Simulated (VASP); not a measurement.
# PaMnSi (P-6m2) in VASP: notebook

Runs on PaMnSi. Level: LDA. Tasks: single point, relaxation of shape and atoms at fixed volume.

Program: VASP 6.6.1. These are calculated values, not measurements. Logs are shortened: lines on timing, memory, paths and dates and some standing lists are left out, and cuts for length are marked.

**1. The cell of the first run**

Symmetry: P-6m2, No. 187, hexagonal system. Conventional cell: a = 3.976 Å, b = 3.976 Å, c = 4.282 Å, α = 90.00°, β = 90.00°, γ = 120.00°. Within 4.1 Å of Pa (site symmetry -6m2) lie 6 Mn at 3.14 Å and 6 Si at 3.14 Å and 6 Pa at 3.98 Å. Within 3.0 Å of Mn (site symmetry -6m2) lie 3 Si at 2.30 Å. Within 3.0 Å of Si (site symmetry -6m2) lie 3 Mn at 2.30 Å.

**2. Single point, LDA, collinear spin, ferromagnetic start**

The input, INCAR:

```
PREC     = Accurate       # precision mode
ENCUT    = 520            # plane-wave cutoff, eV
EDIFF    = 1E-6           # SCF threshold, eV
ISMEAR   = 0              # smearing method
SIGMA    = 0.05           # smearing width, eV
LREAL    = False          # projectors in reciprocal space
LASPH    = True           # aspherical terms in the spheres
NELM     = 150            # most SCF steps
ALGO     = Normal         # electronic algorithm
ISIF     = 2              # what is computed and relaxed
LWAVE    = False          # write WAVECAR
LCHARG   = True           # write CHGCAR
ISPIN    = 2              # spin polarisation
MAGMOM   = 2 3.5 0        # initial moments
LORBIT   = 11             # projections on sites
LMAXMIX  = 6              # l up to which the mixer works
LELF     = True           # ELF
LVHAR    = True         
NBANDS   = 26             # bands
```

The input, KPOINTS:

```
Automatic mesh
0
Gamma
  6 6 4
```

The input, POSCAR:

```
PaMnSi
1.0
    3.9755701524      0.0000000000      0.0000000000
   -1.9877850763      3.4429447466      0.0000000000
    0.0000000000      0.0000000000      4.2815181090
Pa Mn Si
1 1 1
Direct
    0.0000000000      0.0000000000      0.0000000000
    0.6666666667      0.3333333333      0.5000000000
    0.3333333333      0.6666666667      0.5000000000
```

Potentials or basis: VASP PAW LDA potentials, release 64 (Pa, Mn_pv, Si).

Launch:

```console
> cat potpaw_LDA.64/Pa/POTCAR potpaw_LDA.64/Mn_pv/POTCAR potpaw_LDA.64/Si/POTCAR > POTCAR
> mpirun -np 1 vasp_std > vasp.out
```

OUTCAR:

```text
PREC = Accurate
   ENCUT = 520
   EDIFF = 1E-6
   ISMEAR = 0
   LREAL = False
   LASPH = True
   NELM = 150
   ISIF = 2
   ISPIN = 2
   LORBIT = 11

 ion  position               nearest neighbor table
   1  0.000  0.000  0.000-   2 3.14   3 3.14   2 3.14   3 3.14   2 3.14   2 3.14   3 3.14   3 3.14
                             2 3.14   2 3.14   3 3.14   3 3.14
   2  0.667  0.333  0.500-   3 2.30   3 2.30   3 2.30   1 3.14   1 3.14   1 3.14   1 3.14   1 3.14
                             1 3.14
   3  0.333  0.667  0.500-   2 2.30   2 2.30   2 2.30   1 3.14   1 3.14   1 3.14   1 3.14   1 3.14
                             1 3.14

  LATTYP: Found a hexagonal cell.
 ALAT       =     3.9755701524
 C/A-ratio  =     1.0769570011

  Lattice vectors:

 A1 = (   3.9755701524,   0.0000000000,   0.0000000000)
 A2 = (  -1.9877850763,   3.4429447466,   0.0000000000)
 A3 = (   0.0000000000,   0.0000000000,   4.2815181090)

Analysis of symmetry for initial positions (statically):
=====================================================================
 Subroutine PRICEL returns:
 Original cell was already a primitive cell.

 Routine SETGRP: Setting up the symmetry group for a
 hexagonal supercell.

 Subroutine GETGRP returns: Found 12 space group operations
 (whereof 12 operations were pure point group operations)
 out of a pool of 24 trial point group operations.

The static configuration has the point symmetry D_3h.

Analysis of symmetry for dynamics (positions and initial velocities):
=====================================================================
 Subroutine PRICEL returns:
 Original cell was already a primitive cell.

 Routine SETGRP: Setting up the symmetry group for a
 hexagonal supercell.

 Subroutine GETGRP returns: Found 12 space group operations
 (whereof 12 operations were pure point group operations)
 out of a pool of 24 trial point group operations.

The dynamic configuration has the point symmetry D_3h.

Analysis of structural, dynamic, and magnetic symmetry:
=====================================================================
 Subroutine PRICEL returns:
 Original cell was already a primitive cell.

 Routine SETGRP: Setting up the symmetry group for a
 hexagonal supercell.

 Subroutine GETGRP returns: Found 12 space group operations
 (whereof 12 operations were pure point group operations)
 out of a pool of 24 trial point group operations.

The overall configuration has the point symmetry D_3h.

 Subroutine INISYM returns: Found 12 space group operations
 (whereof 12 operations are pure point group operations),
 and found     1 'primitive' translations

----------------------------------------------------------------------------------------

                                     Primitive cell

  volume of cell :      58.6040

  direct lattice vectors                    reciprocal lattice vectors
     3.975570152  0.000000000  0.000000000     0.251536248  0.145224521  0.000000000
    -1.987785076  3.442944747  0.000000000     0.000000000  0.290449041  0.000000000
     0.000000000  0.000000000  4.281518109     0.000000000  0.000000000  0.233562016

  length of vectors
     3.975570152  3.975570153  4.281518109     0.290449041  0.290449041  0.233562016

  position of ions in fractional coordinates (direct lattice)
     0.000000000  0.000000000  0.000000000
     0.666666667  0.333333333  0.500000000
     0.333333333  0.666666667  0.500000000

  ion indices of the primitive-cell ions
   primitive index   ion index
                 1           1
                 2           2
                 3           3

----------------------------------------------------------------------------------------

 KPOINTS: Automatic mesh

Automatic generation of k-mesh.
 Grid dimensions read from file:
 generate k-points for:    6    6    4

 Generating k-lattice:

  Cartesian coordinates                     Fractional coordinates (reciprocal lattice)
     0.041922708  0.024204087  0.000000000     0.166666667  0.000000000  0.000000000
     0.000000000  0.048408174  0.000000000     0.000000000  0.166666667  0.000000000
     0.000000000  0.000000000  0.058390504     0.000000000  0.000000000  0.250000000

  Length of vectors
     0.048408174  0.048408174  0.058390504

  Shift w.r.t. Gamma in fractional coordinates (k-lattice)
     0.000000000  0.000000000  0.000000000

 Subroutine IBZKPT returns following result:
 ===========================================

 Found     21 irreducible k-points:

 Following reciprocal coordinates:
            Coordinates               Weight
  0.000000  0.000000  0.000000      1.000000
  0.166667  0.000000  0.000000      6.000000
  0.333333 -0.000000  0.000000      6.000000
  0.500000 -0.000000  0.000000      3.000000
  0.166667  0.166667  0.000000      6.000000
  0.333333  0.166667  0.000000     12.000000
[... 13 lines left out ...]
  0.333333  0.166667  0.500000     12.000000
  0.333333  0.333333  0.500000      2.000000
   k-points           NKPTS =     21   k-points in BZ     NKDIM =     21   number of bands    NBANDS=     26
   number of dos      NEDOS =    301   number of ions     NIONS =      3
   total plane-waves  NPLWV =  28800
   dimension x,y,z NGX =    30 NGY =   30 NGZ =   32
   dimension x,y,z NGXF=    60 NGYF=   60 NGZF=   64
   ions per type =               1   1   1
   NGX,Y,Z   is equivalent  to a cutoff of  12.55, 12.55, 12.43 a.u.
   NGXF,Y,Z  is equivalent  to a cutoff of  25.09, 25.09, 24.85 a.u.
 SYSTEM =  unknown system
   PREC   = accura    normal or accurate (medium, high low for compatibility)
   ISTART =      0    job   : 0-new  1-cont  2-samecut
   ICHARG =      2    charge: 1-file 2-atom 10-const
   ISPIN  =      2    spin polarized calculation?
   LNONCOLLINEAR =      F non collinear calculations
   LSORBIT =      F    spin-orbit coupling
   LASPH  =      T    aspherical Exc in radial PAW
   ENCUT  =  520.0 eV  38.22 Ry    6.18 a.u.   7.39  7.39  7.96*2*pi/ulx,y,z
   NELM   =    150;   NELMIN=  2; NELMDL= -5     # of ELM steps
   EDIFF  = 0.1E-05   stopping-criterion for ELM
   LREAL  =      F    real-space projection
   EDIFFG = 0.1E-04   stopping-criterion for IOM
   NSW    =      0    number of steps for IOM
   IBRION =     -1    ionic relax: 0-MD 1-quasi-New 2-CG
   NFREE  =      0    steps in history (QN), initial steepest desc. (CG)
   ISIF   =      2    stress and relaxation
   ISYM   =      2    0-nonsym 1-usesym 2-fastsym
   POTIM  = 0.5000    time-step for ionic-motion
   TEBEG  =    0.0;   TEEND  =   0.0 temperature during run
   PSTRESS=    0.0 pullay stress
   NELECT =      30.0000    total number of electrons
   NUPDOWN=      -1.0000    fix difference up-down
   EMIN   =  10.00;   EMAX   =-10.00  energy-range for DOS
[... 5 lines left out ...]
     AMIX     =   0.40;   BMIX     =  1.00
     AMIX_MAG =   1.60;   BMIX_MAG =  1.00
  volume/ion in A,a.u.               =      19.53       131.83
  Fermi-wavevector in a.u.,A,eV,Ry     =   1.309603  2.474790 23.334790  1.715059
  Thomas-Fermi vector in A             =   2.440190
   LORBIT       =     11    0 simple, 1 ext, 2 COOP (PROOUT), +10 PAW based schemes
   GGA     = CA    functional components
   LHFCALC =     F    Hartree Fock is set to
   AEXX    =    0.0000 exact exchange contribution
   IVDW    =     0    specifies the selected vdW correction
   LEPSILON=     F    determine dielectric tensor
   LRPA    =     F    only Hartree local field effects (RPA)
 spin polarized calculation
 Gauss-broadening in eV      SIGMA  =   0.05
  energy-cutoff  :      520.00
  volume of cell :       58.60
 maximum number of plane-waves:      1612
 NGX is ok and might be reduce to    30
   NGX = 15   NGY = 15   NGZ = 15

 number of electron      29.9999999 magnetization       1.6865417

 Free energy of the ion-electron system (eV)
  ---------------------------------------------------
  ext. energy  EPLUGINS =         0.00000000
  ---------------------------------------------------
  free energy    TOTEN  =       -26.94306663 eV

  energy without entropy =      -26.93688531  energy(sigma->0) =      -26.93997597

 E-fermi :   9.2253     XC(G=0): -11.6167

 val. band max:        9.2232149716   @ k =   0.3333  -0.0000   0.0000
 cond. band min:       9.2469649681   @ k =   0.3333   0.3333   0.5000
 fundamental gap:      0.0237499964
 Fermi energy:         9.2252979970

 spin component 1

 k-point     1 :       0.0000    0.0000    0.0000
  band No.  band energies     occupation
      1     -38.4938      1.00000
      2     -38.4938      1.00000
      3     -38.3890      1.00000
      4     -32.7647      1.00000
      5      -9.2083      1.00000
      6      -8.9506      1.00000
[... 18 lines left out ...]
     25      12.8546      0.00000
     26      12.8546      0.00000
[... 556 lines left out ...]
      3     -38.3892      1.00000
      4     -32.7266      1.00000
      5      -9.4052      1.00000
      6      -9.3590      1.00000
[... 18 lines left out ...]
     25      13.8532      0.00000
     26      14.4954      0.00000
 Fermi energy:         9.2252979970

 spin component 2

 k-point     1 :       0.0000    0.0000    0.0000
  band No.  band energies     occupation
      1     -37.2396      1.00000
      2     -37.2396      1.00000
      3     -37.1282      1.00000
      4     -32.6744      1.00000
      5      -9.1229      1.00000
      6      -8.8647      1.00000
[... 18 lines left out ...]
     25      13.0453      0.00000
     26      13.0453      0.00000
[... 557 lines left out ...]
      4     -32.6362      1.00000
      5      -9.3191      1.00000
      6      -9.2750      1.00000
[... 18 lines left out ...]
     25      13.9694      0.00000
     26      14.8504      0.00000

------------------------ aborting loop because EDIFF is reached ----------------------------------------

  FORCE on cell =-STRESS in cart. coord.  units (eV):
  Direction    XX          YY          ZZ          XY          YZ          ZX
  --------------------------------------------------------------------------------------
  -------------------------------------------------------------------------------------
  Total       -3.5431346     -3.5431346     -8.1261720      0.0000000      0.0000000     -0.0000000
  in kB      -96.8659133    -96.8659133   -222.1617729      0.0000000      0.0000000     -0.0000000
  external PRESSURE =    -138.6311998 kB  Pullay stress =       0.0000000 kB

 VOLUME and BASIS-vectors are now :
 -----------------------------------------------------------------------------
  energy-cutoff  :      520.00
  volume of cell :       58.60
      direct lattice vectors                 reciprocal lattice vectors
     3.975570152  0.000000000  0.000000000     0.251536248  0.145224521  0.000000000
    -1.987785076  3.442944747  0.000000000     0.000000000  0.290449041  0.000000000
     0.000000000  0.000000000  4.281518109     0.000000000  0.000000000  0.233562016

 POSITION                                       TOTAL-FORCE (eV/Angst)
 -----------------------------------------------------------------------------------
      0.00000      0.00000      0.00000        -0.000000      0.000000      0.000000
      1.98779      1.14765      2.14076        -0.000000      0.000000      0.000000
     -0.00000      2.29530      2.14076         0.000000     -0.000000      0.000000
 -----------------------------------------------------------------------------------
    total drift:                               -0.000000      0.000000      0.000000

  FREE ENERGIE OF THE ION-ELECTRON SYSTEM (eV)
  ---------------------------------------------------
  free  energy   TOTEN  =       -26.9430666327 eV

  energy  without entropy=      -26.9368853106  energy(sigma->0) =      -26.93997597

 total charge

# of ion       s       p       d       f       tot
--------------------------------------------------
    1        2.167   5.870   1.153   1.279  10.468
    2        0.398   6.287   5.240   0.000  11.925
    3        0.779   0.951   0.000   0.000   1.730
--------------------------------------------------
tot          3.344  13.107   6.393   1.279  24.123

 magnetization (x)

# of ion       s       p       d       f       tot
--------------------------------------------------
    1       -0.003   0.008   0.038   0.154   0.198
    2        0.010   0.040   1.284   0.000   1.334
    3       -0.002  -0.009   0.000   0.000  -0.011
--------------------------------------------------
tot          0.005   0.040   1.322   0.154   1.521
```

It took 65 s on 1 thread of AMD EPYC 9R45 (Zen 5), shared host; peak memory 0.19 GiB.

Results:

```
Free energy                                           : -26.9431 eV
Pressure                                              : -13.9 GPa
Net moment                                            : 1.69 μB per cell
Site moments                                          : Pa +0.20; Mn +1.33; Si -0.01 μB
Valence electrons inside the program's atomic spheres : Pa 10.47; Mn 11.93; Si 1.73
```

Levels at points of the mesh, in eV from the Fermi level:
Spin up:
```tsv
k point	band 13	band 14	band 15	band 16	band 17	band 18	band 19	band 20
(0.00, 0.00, 0.00)	-1.41	-0.80	-0.46	0.26	0.26	1.00	1.00	1.20
(0.50, 0.00, 0.00)	-1.65	-1.38	-0.44	0.02	0.40	0.44	0.65	0.94
(0.00, 0.00, 0.50)	-1.63	-1.07	-0.02	0.26	0.26	0.93	0.94	0.94
(0.50, 0.00, 0.50)	-1.17	-1.07	-0.82	-0.42	0.32	0.60	0.73	0.77
```
Spin down:
```tsv
k point	band 11	band 12	band 13	band 14	band 15	band 16	band 17	band 18
(0.00, 0.00, 0.00)	-2.50	-0.71	-0.68	-0.68	-0.25	0.48	0.48	1.25
(0.50, 0.00, 0.00)	-1.93	-1.26	-0.90	-0.53	-0.03	0.29	0.73	0.80
(0.00, 0.00, 0.50)	-2.69	-0.97	-0.97	-0.42	0.10	0.43	0.43	1.04
(0.50, 0.00, 0.50)	-1.87	-0.85	-0.39	-0.23	0.14	0.21	0.48	0.70
```

Caveat: the k points lie up to 0.37 Å⁻¹ apart; spin-orbit coupling is left out, which moves the levels of the heavy elements.

**3. Single point, LDA, collinear spin, ferromagnetic start (18.56 Å³/atom)**

This run uses another cell than the first one, of 18.56 Å³/atom.

The input, INCAR:

```
ALGO     = Normal         # electronic algorithm
EDIFF    = 1E-6           # SCF threshold, eV
ENCUT    = 520            # plane-wave cutoff, eV
ISIF     = 2              # what is computed and relaxed
ISMEAR   = 0              # smearing method
ISPIN    = 2              # spin polarisation
LASPH    = T              # aspherical terms in the spheres
LCHARG   = T              # write CHGCAR
LELF     = T              # ELF
LMAXMIX  = 6              # l up to which the mixer works
LORBIT   = 11             # projections on sites
LREAL    = F              # projectors in reciprocal space
LVHAR    = T            
LWAVE    = F              # write WAVECAR
MAGMOM   = 0.05 1.96 0    # initial moments
NBANDS   = 26             # bands
NELM     = 150            # most SCF steps
PREC     = Accurate       # precision mode
SIGMA    = 0.05           # smearing width, eV
```

The input, KPOINTS:

```
k-points
0
Gamma
  6 6 4
```

The input, POSCAR:

```
PaMnSi
1.0
    4.1823761598      0.0000000001      0.0000000000
   -2.0911880800      3.6220440025      0.0000000000
    0.0000000000      0.0000000000      3.6751413954
Pa Mn Si
1 1 1
Direct
    0.0000000000      0.0000000000      0.0000000000
    0.6666666667      0.3333333333      0.5000000000
    0.3333333333      0.6666666667      0.5000000000
```

Potentials or basis: VASP PAW LDA potentials, release 64 (Pa, Mn_pv, Si).

Launch:

```console
> cat potpaw_LDA.64/Pa/POTCAR potpaw_LDA.64/Mn_pv/POTCAR potpaw_LDA.64/Si/POTCAR > POTCAR
> mpirun -np 1 vasp_std > vasp.out
```

Wall time 3.2 min (1 thread of AMD EPYC 9R45 (Zen 5), shared host); peak memory 0.19 GiB.

The run converged. Its results:

* Free energy: -27.3910 eV
* Pressure: -13.9 GPa
* Band gap on the k mesh: zero (filled and empty bands overlap)
* Net moment: 0.00 μB per cell
* Valence electrons inside the program's atomic spheres: Pa 10.65; Mn 11.87; Si 1.70

Stress tensor (GPa, compression positive):
```
-13.24   0.00   0.00
  0.00 -13.24   0.00
  0.00   0.00 -15.33
```

Levels at points of the mesh, in eV from the Fermi level:
Spin up:
| k point | band 12 | band 13 | band 14 | band 15 | band 16 | band 17 | band 18 | band 19 |
| --- | --- | --- | --- | --- | --- | --- | --- | --- |
| (0.00, 0.00, 0.00) | -0.94 | -0.94 | -0.61 | -0.01 | -0.01 | 0.13 | 1.42 | 1.50 |
| (0.50, 0.00, 0.00) | -1.68 | -1.16 | -1.03 | -0.22 | 0.73 | 0.82 | 1.04 | 1.10 |
| (0.00, 0.00, 0.50) | -1.67 | -1.67 | -0.24 | 0.14 | 0.14 | 0.26 | 1.36 | 1.44 |
| (0.50, 0.00, 0.50) | -0.84 | -0.77 | -0.41 | -0.01 | 0.13 | 0.24 | 0.96 | 1.10 |
Spin down:
| k point | band 12 | band 13 | band 14 | band 15 | band 16 | band 17 | band 18 | band 19 |
| --- | --- | --- | --- | --- | --- | --- | --- | --- |
| (0.00, 0.00, 0.00) | -0.94 | -0.94 | -0.61 | -0.01 | -0.01 | 0.13 | 1.42 | 1.50 |
| (0.50, 0.00, 0.00) | -1.68 | -1.16 | -1.03 | -0.22 | 0.73 | 0.82 | 1.04 | 1.10 |
| (0.00, 0.00, 0.50) | -1.67 | -1.67 | -0.24 | 0.14 | 0.14 | 0.26 | 1.36 | 1.44 |
| (0.50, 0.00, 0.50) | -0.84 | -0.77 | -0.41 | -0.01 | 0.13 | 0.24 | 0.96 | 1.10 |

Caveat: the k points lie up to 0.43 Å⁻¹ apart; the moments typed at the start vanished in this run; spin-orbit coupling is left out, which moves the levels of the heavy elements.

[end of part 1 of 2]

The gap in the log of VASP goes by the Fermi energy; the results here count the filled bands.